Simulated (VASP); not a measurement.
# SrO (Fm-3m) in VASP: single point with r2SCAN

Aim: the single point of SrO with r2SCAN.

All numbers are computed with VASP 6.6.1; they aren't measurements. Logs are shortened: lines on timing, memory, paths and dates and some standing lists are left out, and cuts for length are marked.

## (1) The cell of the first run

The structure is cubic, space group Fm-3m (No. 225). Conventional cell: a = 5.160 Å, b = 5.160 Å, c = 5.160 Å, α = 90.00°, β = 90.00°, γ = 90.00°. Within 3.4 Å of Sr (site symmetry m-3m) lie 6 O at 2.58 Å. O (site symmetry m-3m) has 6 Sr at 2.58 Å within 3.4 Å.

## (2) Single point, r2SCAN

The input, POSCAR:

```
SrO
1.0
    0.0000000000      2.5800000000      2.5800000000
    2.5800000000      0.0000000000      2.5800000000
    2.5800000000      2.5800000000      0.0000000000
Sr O
1 1
Direct
    0.0000000000      0.0000000000      0.0000000000
    0.5000000000      0.5000000000      0.5000000000
```

The input, INCAR.step1:

```
SYSTEM = SrO
PREC     = Accurate       ! precision mode
ENCUT    = 660            ! plane-wave cutoff, eV
ISMEAR   = 0              ! smearing method
SIGMA    = 0.01           ! smearing width, eV
LREAL    = .FALSE.        ! projectors in reciprocal space
LASPH    = .TRUE.         ! aspherical terms in the spheres
NELM     = 120            ! most SCF steps
NBANDS   = 15             ! bands
GGA      = PE             ! functional
ALGO     = Normal         ! electronic algorithm
EDIFF    = 1E-5           ! SCF threshold, eV
LWAVE    = .TRUE.         ! write WAVECAR
LCHARG   = .FALSE.        ! write CHGCAR
GGA_COMPAT= .FALSE.
```

The input, INCAR.step2:

```
SYSTEM = SrO
PREC     = Accurate       ! precision mode
ENCUT    = 660            ! plane-wave cutoff, eV
EDIFF    = 1E-6           ! SCF threshold, eV
ISMEAR   = 0              ! smearing method
SIGMA    = 0.01           ! smearing width, eV
LREAL    = .FALSE.        ! projectors in reciprocal space
LASPH    = .TRUE.         ! aspherical terms in the spheres
NELM     = 120            ! most SCF steps
ALGO     = Normal         ! electronic algorithm
ISIF     = 2              ! what is computed and relaxed
LWAVE    = .FALSE.        ! write WAVECAR
LCHARG   = .TRUE.         ! write CHGCAR
METAGGA  = R2SCAN         ! meta-GGA
LMIXTAU  = .TRUE.       
LELF     = .TRUE.         ! ELF
LVHAR    = .TRUE.       
NBANDS   = 15             ! bands
ISTART   = 1            
GGA_COMPAT= .FALSE.
```

The input, KPOINTS:

```
regular mesh
0
G
  6 6 6
  0 0 0
```

Potentials or basis: VASP PAW PBE potentials, release 64 (Sr_sv, O).

On the command line:

```sh
> cat potpaw_PBE.64/Sr_sv/POTCAR potpaw_PBE.64/O/POTCAR > POTCAR
> cp INCAR.step1 INCAR
> mpirun -np 1 vasp_std > vasp.out
> cp INCAR.step2 INCAR
> mpirun -np 1 vasp_std > vasp.out
```

OUTCAR:

```text
SYSTEM = SrO
   PREC = Accurate
   ENCUT = 660
   EDIFF = 1E-6
   ISMEAR = 0
   LREAL = .FALSE.
   LASPH = .TRUE.
   NELM = 120
   ISIF = 2
   METAGGA = R2SCAN
   ISTART = 1

 ion  position               nearest neighbor table
   1  0.000  0.000  0.000-   2 2.58   2 2.58   2 2.58   2 2.58   2 2.58   2 2.58
   2  0.500  0.500  0.500-   1 2.58   1 2.58   1 2.58   1 2.58   1 2.58   1 2.58

  LATTYP: Found a face centered cubic cell.
 ALAT       =     5.1600000000

  Lattice vectors:

 A1 = (   0.0000000000,   2.5800000000,   2.5800000000)
 A2 = (   2.5800000000,   0.0000000000,   2.5800000000)
 A3 = (   2.5800000000,   2.5800000000,   0.0000000000)

Analysis of symmetry for initial positions (statically):
=====================================================================
 Subroutine PRICEL returns:
 Original cell was already a primitive cell.

 Routine SETGRP: Setting up the symmetry group for a
 face centered cubic supercell.

 Subroutine GETGRP returns: Found 48 space group operations
 (whereof 48 operations were pure point group operations)
 out of a pool of 48 trial point group operations.

The static configuration has the point symmetry O_h .

Analysis of symmetry for dynamics (positions and initial velocities):
=====================================================================
 Subroutine PRICEL returns:
 Original cell was already a primitive cell.

 Routine SETGRP: Setting up the symmetry group for a
 face centered cubic supercell.

 Subroutine GETGRP returns: Found 48 space group operations
 (whereof 48 operations were pure point group operations)
 out of a pool of 48 trial point group operations.

The dynamic configuration has the point symmetry O_h .

 Subroutine INISYM returns: Found 48 space group operations
 (whereof 48 operations are pure point group operations),
 and found     1 'primitive' translations

----------------------------------------------------------------------------------------

                                     Primitive cell

  volume of cell :      34.3470

  direct lattice vectors                    reciprocal lattice vectors
     0.000000000  2.580000000  2.580000000    -0.193798450  0.193798450  0.193798450
     2.580000000  0.000000000  2.580000000     0.193798450 -0.193798450  0.193798450
     2.580000000  2.580000000  0.000000000     0.193798450  0.193798450 -0.193798450

  length of vectors
     3.648670991  3.648670991  3.648670991     0.335668761  0.335668761  0.335668761

  position of ions in fractional coordinates (direct lattice)
     0.000000000  0.000000000  0.000000000
     0.500000000  0.500000000  0.500000000

  ion indices of the primitive-cell ions
   primitive index   ion index
                 1           1
                 2           2

----------------------------------------------------------------------------------------

 KPOINTS: regular mesh

Automatic generation of k-mesh.
 Grid dimensions read from file:
 generate k-points for:    6    6    6

 Generating k-lattice:

  Cartesian coordinates                     Fractional coordinates (reciprocal lattice)
    -0.032299742  0.032299742  0.032299742     0.166666667  0.000000000  0.000000000
     0.032299742 -0.032299742  0.032299742     0.000000000  0.166666667  0.000000000
     0.032299742  0.032299742 -0.032299742     0.000000000  0.000000000  0.166666667

  Length of vectors
     0.055944794  0.055944794  0.055944794

  Shift w.r.t. Gamma in fractional coordinates (k-lattice)
     0.000000000  0.000000000  0.000000000

 Subroutine IBZKPT returns following result:
 ===========================================

 Found     16 irreducible k-points:

 Following reciprocal coordinates:
            Coordinates               Weight
  0.000000  0.000000  0.000000      1.000000
  0.166667  0.000000  0.000000      8.000000
  0.333333  0.000000  0.000000      8.000000
  0.500000  0.000000  0.000000      4.000000
  0.166667  0.166667  0.000000      6.000000
  0.333333  0.166667  0.000000     24.000000
[... 8 lines left out ...]
 -0.333333  0.333333  0.166667     24.000000
 -0.333333  0.500000  0.166667     12.000000
   k-points           NKPTS =     16   k-points in BZ     NKDIM =     16   number of bands    NBANDS=     15
   number of dos      NEDOS =    301   number of ions     NIONS =      2
   total plane-waves  NPLWV =  32768
   dimension x,y,z NGX =    32 NGY =   32 NGZ =   32
   dimension x,y,z NGXF=    64 NGYF=   64 NGZF=   64
   ions per type =               1   1
   NGX,Y,Z   is equivalent  to a cutoff of  14.58, 14.58, 14.58 a.u.
   NGXF,Y,Z  is equivalent  to a cutoff of  29.16, 29.16, 29.16 a.u.
 SYSTEM =  SrO
   PREC   = accura    normal or accurate (medium, high low for compatibility)
   ISTART =      1    job   : 0-new  1-cont  2-samecut
   ICHARG =      0    charge: 1-file 2-atom 10-const
   ISPIN  =      1    spin polarized calculation?
   LNONCOLLINEAR =      F non collinear calculations
   LSORBIT =      F    spin-orbit coupling
   LASPH  =      T    aspherical Exc in radial PAW
   ENCUT  =  660.0 eV  48.51 Ry    6.96 a.u.   7.64  7.64  7.64*2*pi/ulx,y,z
   NELM   =    120;   NELMIN=  2; NELMDL=  0     # of ELM steps
   EDIFF  = 0.1E-05   stopping-criterion for ELM
   LREAL  =      F    real-space projection
[... 7 lines left out ...]
   TEBEG  =    0.0;   TEEND  =   0.0 temperature during run
   PSTRESS=    0.0 pullay stress
   NELECT =      16.0000    total number of electrons
   NUPDOWN=      -1.0000    fix difference up-down
   EMIN   =  10.00;   EMAX   =-10.00  energy-range for DOS
   EFERMI =   0.00;   METHOD = LEGACY
   ISMEAR =     0;   SIGMA  =   0.01  broadening in eV -4-tet -1-fermi 0-gaus
   EFERMI_NEDOS =   21; number of points for ismear=-14 and -15
   IALGO  =     38    algorithm
   IMIX   =      4    mixing-type and parameters
     AMIX     =   0.40;   BMIX     =  1.00
     AMIX_MAG =   1.60;   BMIX_MAG =  1.00
  volume/ion in A,a.u.               =      17.17       115.89
  Fermi-wavevector in a.u.,A,eV,Ry     =   1.269069  2.398192 21.912663  1.610535
  Thomas-Fermi vector in A             =   2.402130
   LORBIT       =      0    0 simple, 1 ext, 2 COOP (PROOUT), +10 PAW based schemes
   METAGGA = R2SCAN    functional components
   LHFCALC =     F    Hartree Fock is set to
   AEXX    =    0.0000 exact exchange contribution
   IVDW    =     0    specifies the selected vdW correction
   LEPSILON=     F    determine dielectric tensor
   LRPA    =     F    only Hartree local field effects (RPA)
 non-spin polarized calculation
 Gauss-broadening in eV      SIGMA  =   0.01
  energy-cutoff  :      660.00
  volume of cell :       34.35
 maximum number of plane-waves:      1363
 NGX is ok and might be reduce to    32

 number of electron      15.9999999 magnetization

 Free energy of the ion-electron system (eV)
  ---------------------------------------------------
  ext. energy  EPLUGINS =         0.00000000
  ---------------------------------------------------
  free energy    TOTEN  =       -27.05991264 eV

  energy without entropy =      -27.05991264  energy(sigma->0) =      -27.05991264

 E-fermi :   1.4135     XC(G=0): -10.5312

 val. band max:        1.2909579281   @ k =   0.0000   0.0000   0.0000
 cond. band min:       5.0415844493   @ k =   0.5000   0.5000   0.0000
 fundamental gap:      3.7506265212
 Fermi energy:         1.4134939417

 k-point     1 :       0.0000    0.0000    0.0000
  band No.  band energies     occupation
      1     -32.2170      2.00000
      2     -14.7227      2.00000
      3     -13.2510      2.00000
      4     -13.2510      2.00000
      5     -13.2510      2.00000
      6       1.2910      2.00000
      7       1.2910      2.00000
      8       1.2910      2.00000
      9       5.8744      0.00000
     10       8.0468      0.00000
     11       8.0468      0.00000
     12       8.0468      0.00000
     13      10.3442      0.00000
     14      10.3442      0.00000
     15      14.5402      0.00000

 k-point     2 :       0.1667    0.0000    0.0000
  band No.  band energies     occupation
      1     -32.1842      2.00000
      2     -15.1781      2.00000
      3     -13.2700      2.00000
      4     -13.2700      2.00000
      5     -12.8768      2.00000
      6       0.6109      2.00000
      7       0.9744      2.00000
      8       0.9744      2.00000
      9       7.0037      0.00000
     10       7.8300      0.00000
     11       8.5854      0.00000
     12       8.5854      0.00000
     13      11.0406      0.00000
     14      11.0406      0.00000
     15      16.2165      0.00000

 k-point     3 :       0.3333    0.0000    0.0000
  band No.  band energies     occupation
      1     -32.1175      2.00000
      2     -15.8062      2.00000
      3     -13.3075      2.00000
      4     -13.3075      2.00000
      5     -12.4116      2.00000
      6      -0.3908      2.00000
      7       0.4257      2.00000
      8       0.4257      2.00000
      9       7.9928      0.00000
     10       9.1493      0.00000
     11       9.8915      0.00000
     12       9.8915      0.00000
     13      12.6104      0.00000
     14      12.6104      0.00000
     15      17.8276      0.00000
[... 199 lines left out ...]
 k-point    15 :      -0.3333    0.3333    0.1667
  band No.  band energies     occupation
      1     -32.0540      2.00000
      2     -15.5528      2.00000
      3     -13.7540      2.00000
      4     -13.6276      2.00000
      5     -12.7006      2.00000
      6       0.0014      2.00000
      7       0.6268      2.00000
      8       0.6866      2.00000
      9       8.0081      0.00000
     10       8.1392      0.00000
     11      10.9023      0.00000
     12      11.9618      0.00000
     13      13.4155      0.00000
     14      15.2097      0.00000
     15      15.6791      0.00000

 k-point    16 :      -0.3333    0.5000    0.1667
  band No.  band energies     occupation
      1     -32.0445      2.00000
      2     -15.1779      2.00000
      3     -14.0254      2.00000
      4     -13.7454      2.00000
      5     -12.9564      2.00000
      6       0.4291      2.00000
      7       0.8240      2.00000
      8       0.9579      2.00000
      9       6.4255      0.00000
     10       9.4088      0.00000
     11      10.3784      0.00000
     12      12.9302      0.00000
     13      12.9737      0.00000
     14      15.2269      0.00000
     15      15.4445      0.00000

------------------------ aborting loop because EDIFF is reached ----------------------------------------

  FORCE on cell =-STRESS in cart. coord.  units (eV):
  Direction    XX          YY          ZZ          XY          YZ          ZX
  --------------------------------------------------------------------------------------
  -------------------------------------------------------------------------------------
  Total        0.0856606      0.0856606      0.0856606      0.0000000      0.0000000     -0.0000000
  in kB        3.9957882      3.9957882      3.9957882      0.0000000      0.0000000     -0.0000000
  external PRESSURE =       3.9957882 kB  Pullay stress =       0.0000000 kB

 VOLUME and BASIS-vectors are now :
 -----------------------------------------------------------------------------
  energy-cutoff  :      660.00
  volume of cell :       34.35
      direct lattice vectors                 reciprocal lattice vectors
     0.000000000  2.580000000  2.580000000    -0.193798450  0.193798450  0.193798450
     2.580000000  0.000000000  2.580000000     0.193798450 -0.193798450  0.193798450
     2.580000000  2.580000000  0.000000000     0.193798450  0.193798450 -0.193798450

 POSITION                                       TOTAL-FORCE (eV/Angst)
 -----------------------------------------------------------------------------------
      0.00000      0.00000      0.00000        -0.000000      0.000000      0.000000
      2.58000      2.58000      2.58000         0.000000     -0.000000     -0.000000
 -----------------------------------------------------------------------------------
    total drift:                                0.000000     -0.000000      0.000000

  FREE ENERGIE OF THE ION-ELECTRON SYSTEM (eV)
  ---------------------------------------------------
  free  energy   TOTEN  =       -27.0599126421 eV

  energy  without entropy=      -27.0599126421  energy(sigma->0) =      -27.05991264
```

Wall time 81 s (1 thread of Intel Xeon 8481C, shared host); peak memory 0.19 GiB.

What came out:

- Free energy: -27.0599 eV
- Pressure: 0.4 GPa
- Band gap on the k mesh: 3.75 eV (least direct gap 3.84 eV)

Caveat: the PAW data sets were made with another functional, which shifts forces and pressure a little.
